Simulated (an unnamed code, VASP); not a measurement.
**Two plane-wave programs on MnO**

```
CELL_PARAMETERS angstrom
3.02773 0.00000 0.00000
-1.51386 2.62209 0.00000
0.00000 0.00000 2.95491
ATOMIC_POSITIONS crystal
Mn 0.00000 0.00000 0.00000
O 0.66667 0.33333 0.50000
```

Alike in both runs: task single point; functional PBE; k mesh 10 × 10 × 9; occupations fermi-dirac, width 0.05 eV; collinear spin.

|  | VASP | unnamed code |
| --- | --- | --- |
| version | VASP 6.6.1 | unnamed code |
| potentials or method | VASP PAW PBE potentials, release 64 (Mn_sv, O) | unnamed-code PAW |
| plane-wave cutoff (eV) | 700 | 420 |
| valence electrons in the cell | 21 | 21 |

```tsv
	VASP	unnamed code	unnamed code less VASP
gap on the k mesh at the Fermi level (eV)	none	none	-
pressure (GPa)	-6.7	-6.1	+0.60
traceless stress, the component that is largest in VASP (GPa)	-11.92	-11.88	+0.035
net moment per atom (μB)	2.47	2.47	0.000
size of the moment on the site where the two differ most (μB)	4.23	4.17	-0.056
```

Site moments also hang on the region over which each program counts them. A gap of «none» marks a metal or a gap that the smearing closes.

Run times:

|  | VASP | unnamed code |
| --- | --- | --- |
| wall time | not given | 5.2 s |
| run on | 1 core | 1 thread |
| processor | AMD EPYC 9R45 (Zen 5) | Intel Xeon at 2.3 GHz |
| launch command | `mpirun -np 1 vasp_std > vasp.out` | `dft run input.yaml --threads 1 --pin off --max-ram 3584MiB --backend cpu --events-out ev --progress --plain --runs-dir out` |

Each run was timed once on a shared host, so it is rough. A time includes anything else that the run computed. The unnamed code was a development build. These times show the scale of the cost.
